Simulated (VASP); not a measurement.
A run of VASP 6.6.1:

The input INCAR:

```
SYSTEM = B9N10
PREC = Accurate
ENCUT = 520
EDIFF = 1E-6
ISMEAR = 0
SIGMA = 0.02
LREAL = .False.
LASPH = .True.
NELM = 200
ALGO = Normal
ISIF = 2
LWAVE = .False.
LCHARG = .True.
ISPIN = 2
MAGMOM = 0 0 0 0 0 0 0 0 0 0 0 0 0 0 0 0 0 0.05 0.38
LORBIT = 11
GGA = PE
LELF = .True.
LVHAR = .True.
NBANDS = 58
GGA_COMPAT = .False.
NELMDL = -8
```

Contents of KPOINTS:

```
Automatic mesh
0
Gamma
  2 2 1
  0 0 0
```

Contents of POSCAR:

```
B9N10
1.0
    7.5300000000      0.0000000000      0.0000000000
   -3.7650000000      6.5211710000      0.0000000000
    0.0000000000      0.0000000000     11.0000000000
B N
9 10
Direct
    0.0010115567      0.0024791560      0.0734493636
   -0.0033923642      0.3279069051      0.0894603636
   -0.0055830907      0.6598399275      0.1045778182
    0.3293551637     -0.0084357549      0.0903323636
    0.3308381381      0.3279171793      0.0893560909
    0.3304487685      0.6612948809      0.1011990000
    0.6616778522     -0.0084915731      0.0905106364
    0.6618930079      0.3243886719      0.0883961818
    0.6650449011      0.6597601872      0.1049841818
    0.2191305575      0.1048465069      0.0819495455
    0.2186321408      0.4378066455      0.0948970909
    0.2197058578      0.7722212774      0.1021610909
    0.5513164526      0.1031282572      0.0871096364
    0.5504164064      0.4349974874      0.0910014545
    0.5520890301      0.7722139168      0.1024779091
    0.8852167553      0.1048297921      0.0821288182
    0.8840786364      0.4350720139      0.0909910909
    0.8863759653      0.7732103636      0.0553275455
    0.8628110063      0.7262209502      0.1933264545
```

Potentials or basis: VASP PAW PBE potentials, release 64 (B, N).

The run is started by

```sh
$ cat potpaw_PBE.64/B/POTCAR potpaw_PBE.64/N/POTCAR > POTCAR
$ mpirun -np 1 vasp_std > vasp.out
```

Hardware: 1 thread of Oxide Virtual Turin-like Processor (shared host).

How long does it take, and how much memory?

Wall time 13 min on 1 thread of Oxide Virtual Turin-like Processor, with other jobs on the host, peak memory 0.82 GiB. Counts: scf iterations 29, k points 4.
